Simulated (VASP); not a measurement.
# TiCo2: single point with PBEsol

Crystal: TiCo2.

```
CELL_PARAMETERS angstrom
0.00000 3.27632 3.01421
3.27632 0.00000 3.01421
3.27632 3.27632 0.00000
ATOMIC_POSITIONS crystal
Ti 0.50000 0.50000 0.50000
Ti 0.75000 0.75000 0.75000
Co 0.12500 0.12500 0.12500
Co 0.62500 0.12500 0.12500
Co 0.12500 0.12500 0.62500
Co 0.12500 0.62500 0.12500
```

This cell differs from its parent crystal: strain +0.000 along x and y, -0.080 along z.

```yaml
Program: VASP 6.6.1
Task: single point
Functional: PBEsol
Potentials_or_basis: VASP PAW PBE potentials, release 64 (Ti_sv, Co)
Cutoff: 520 eV
k_mesh: 12 × 12 × 12
Occupations: gaussian, width 0.15 eV
Spin: no spin polarisation
Dipole_correction: no
Further_INCAR_settings: ALGO = Fast; EDIFF = 1e-06; NBANDS = 39
```

```
Pressure               : 23.0 GPa
Band gap on the k mesh : zero (bands 30 and 31 overlap by 0.72 eV)
```

Stress tensor (GPa, compression positive):
```
17.07  0.00  0.00
 0.00 17.07  0.00
 0.00  0.00 34.78
```

Levels at points of the mesh, in eV from the Fermi level:
```
           k point  band 28  band 29  band 30  band 31  band 32  band 33
(0.00, 0.00, 0.00)    -0.64    -0.60    -0.49    -0.49     0.85     0.85
(0.50, 0.00, 0.00)    -0.48    -0.35     0.04     0.11     0.56     0.64
(0.50, 0.50, 0.00)    -0.88    -0.79    -0.79     0.08     0.08     1.11
(0.50, 0.00, 0.50)    -0.58    -0.56    -0.56    -0.02    -0.02     0.92
```

Wall time 12 min on 1 thread of AMD EPYC 9R45 96-Core Processor (Zen 5), with other jobs on the host, peak memory 0.42 GiB.

Caveat: the cell differs from its parent crystal (strain +0.000 along x and y, -0.080 along z); the stress differs along the axes, from 17 to 35 GPa; the PAW data sets were made with another functional, which shifts forces and pressure a little; the run has no spin polarisation. Spin polarisation is off, so any magnetic state and its effect on volume and gap are missing.
